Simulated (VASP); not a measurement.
Input of a VASP 6.6.1 run:

File INCAR:

```
PREC = Accurate ; ENCUT = 600
EDIFF = 1E-6 ; ISMEAR = 0
SIGMA = 0.01 ; LREAL = False
LASPH = True ; NELM = 120
ALGO = Normal ; ISIF = 2
LWAVE = False ; LCHARG = True
GGA = PE ; LELF = True
LVHAR = True ; NBANDS = 15
GGA_COMPAT = False
```

Contents of KPOINTS:

```
regular mesh
0
Gamma
  4 4 4
```

Contents of POSCAR:

```
BaO
1.0
    0.0000000000      2.4963772400      2.4963772400
    2.4963772400      0.0000000000      2.4963772400
    2.4963772400      2.4963772400      0.0000000000
Ba O
1 1
Direct
    0.0000000000      0.0000000000      0.0000000000
    0.5000000000      0.5000000000      0.5000000000
```

Potentials or basis: VASP PAW PBE potentials, release 64 (Ba_sv, O).

Command:

```bash
$ cat potpaw_PBE.64/Ba_sv/POTCAR potpaw_PBE.64/O/POTCAR > POTCAR
$ mpirun -np 1 vasp_std > vasp.out
```

What does it give for the pressure?

54.6 GPa.

Estimate the band gap on the k mesh.

0.25 eV, direct.

Caveat: the k points lie up to 0.54 Å⁻¹ apart; spin-orbit coupling is left out, which moves the levels of the heavy elements. A k mesh can miss the band edges.

The PBE single point behind this (2 atoms in its input) needed 24 s (wall time) on one MPI rank of Intel Xeon 8259CL. The host was shared, so the time is rough.
